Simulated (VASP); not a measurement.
The system is ZnCl.

```xyz
2
Lattice="0.0000 2.8157 2.8157 2.8157 0.0000 2.8157 2.8157 2.8157 0.0000" Properties=species:S:1:pos:R:3 pbc="T T T"
Zn    0.0000    0.0000    0.0000
Cl    4.2236    4.2236    4.2236
```

* Program: VASP 6.6.1
* Task: relaxation of cell and atoms
* Functional: PBE
* Potentials or basis: VASP PAW PBE potentials, release 64 (Zn, Cl)
* Cutoff: 600 eV
* k mesh: 6 × 6 × 6
* Occupations: gaussian, width 0.1 eV
* Spin: no spin polarisation

At the start: pressure 11.1 GPa; volume 22.32 Å³/atom.

Problem. Where does the relaxation end?

Solution. Over 4 steps the energy falls by 190.2 meV/atom and the volume is 29.32 Å³/atom (+31.4 %); space group F-43m (No. 216, to 0.1 Å) before and after.

Step by step:
```
step  energy change (eV)  largest force (eV/Å)  pressure (GPa)  volume (Å³)
   1              0.0000                0.0000           11.09        44.65
   2             -0.3668                0.0000            1.41        55.39
   3             -0.3793                0.0000           -0.35        59.54
   4             -0.3804                0.0000            0.01        58.65
```

Final structure:
```
Zn Cl
1.0
     0.00000    3.08374    3.08374
     3.08374    0.00000    3.08374
     3.08374    3.08374    0.00000
Zn Cl
1 1
Direct
  0.00000 0.00000 0.00000
  0.75000 0.75000 0.75000
```

Caveat: the volume moved by over 15 % at a fixed basis, so the end points are rough; an odd number of electrons without spin polarisation forces a metal; a magnetic or distorted state may lie lower.

Cost: the PBE cell relaxation behind this (2 atoms in its input) took 18 s of wall time on one MPI rank of Intel Xeon 8481C. The command was `mpirun -np 1 vasp_std > vasp.out`. The host was shared with other jobs, which can slow a run.
